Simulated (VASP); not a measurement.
CsAl2:

```
Cs Al
1.0
     0.00000    4.23928    4.23928
     4.23928    0.00000    4.23928
     4.23928    4.23928    0.00000
Cs Al
2 4
Direct
  0.00000 0.00000 0.00000
  0.25000 0.25000 0.25000
  0.62500 0.62500 0.62500
  0.12500 0.62500 0.62500
  0.62500 0.62500 0.12500
  0.62500 0.12500 0.62500
```

* Program: VASP 6.6.1
* Task: relaxation of cell and atoms
* Functional: r2SCAN
* Potentials or basis: VASP PAW PBE potentials, release 64 (Cs_sv, Al)
* Cutoff: 600 eV
* k mesh: 4 × 4 × 4
* Occupations: gaussian, width 0.1 eV
* Spin: no spin polarisation

At the start: pressure 5.5 GPa; volume 25.40 Å³/atom.

Task: How do energy, volume and symmetry change on relaxing?

Result: Over 3 steps the energy falls by 61.8 meV/atom and the volume is 29.57 Å³/atom (+16.5 %); space group Fd-3m (No. 227, to 0.1 Å) before and after.

The path:
| step | energy change (eV) | largest force (eV/Å) | pressure (GPa) | volume (Å³) |
| --- | --- | --- | --- | --- |
| 1 | 0.0000 | 0.0000 | 5.54 | 152.37 |
| 2 | -0.3618 | 0.0000 | 0.70 | 172.57 |
| 3 | -0.3710 | 0.0000 | -0.08 | 177.44 |

Final structure:
```
Cs Al
1.0
     0.00000    4.46010    4.46010
     4.46010    0.00000    4.46010
     4.46010    4.46010    0.00000
Cs Al
2 4
Direct
  0.00000 0.00000 0.00000
  0.25000 0.25000 0.25000
  0.62500 0.62500 0.62500
  0.12500 0.62500 0.62500
  0.62500 0.62500 0.12500
  0.62500 0.12500 0.62500
```

Caveat: the volume moved by over 15 % at a fixed basis, so the end points are rough; the PAW data sets were made with another functional, which shifts forces and pressure a little.

The r2SCAN cell relaxation behind this (6 atoms in its input) needed 13 min on one MPI rank of virtual AMD Turin. Command: `mpirun -np 1 vasp_std > vasp.out`. The host was shared, so the time is rough.
